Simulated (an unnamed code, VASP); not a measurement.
## Two plane-wave programs on SiO2

```
CELL_PARAMETERS angstrom
4.09700 0.00000 0.00000
0.00000 5.04620 0.00000
0.00000 0.00000 4.49460
ATOMIC_POSITIONS crystal
Si 0.00000 0.15220 0.25000
Si 0.50000 0.34780 0.75000
Si 0.00000 0.84780 0.75000
Si 0.50000 0.65220 0.25000
O 0.73360 0.62450 0.91860
O 0.76640 0.87550 0.41860
O 0.23360 0.87550 0.08140
O 0.26640 0.62450 0.58140
O 0.26640 0.37550 0.08140
O 0.23360 0.12450 0.58140
O 0.76640 0.12450 0.91860
O 0.73360 0.37550 0.41860
```

Alike in both runs: task relaxation of the atoms; functional PBE; k mesh 5 × 4 × 4; occupations fermi-dirac, width 0.02 eV; no spin polarisation.

```csv
,VASP,unnamed code
version,VASP 6.6.1,unnamed code
potentials or method,"VASP PAW PBE potentials, release 64 (Si, O)","plane-wave PAW, scalar-relativistic"
plane-wave cutoff (eV),520,420
valence electrons in the cell,64,64
```

```tsv
	VASP	unnamed code	unnamed code less VASP
gap on the k mesh at the Fermi level, each at its own relaxed structure (eV)	5.59	5.61	+0.018
```

The unnamed code's warnings: stress scf threshold loose.

Cost of the runs:

|  | VASP | unnamed code |
| --- | --- | --- |
| wall time | not given | 41 s |
| run on | 1 core | 1 thread |
| processor | Intel Xeon Platinum 8488C (Sapphire Rapids) | Intel Xeon Platinum 8259CL (Skylake/Cascade Lake) |
| launch command | `mpirun -np 1 vasp_std > vasp.out` | `dft run input.yaml --threads 1 --pin off --max-ram 3072MiB --backend cpu --events-out ev --progress --plain --runs-dir out` |

Each run was timed once on a host shared with other jobs, which can slow it. The unnamed code's time covers its whole relaxation, of 6 steps. The unnamed code was a development build.
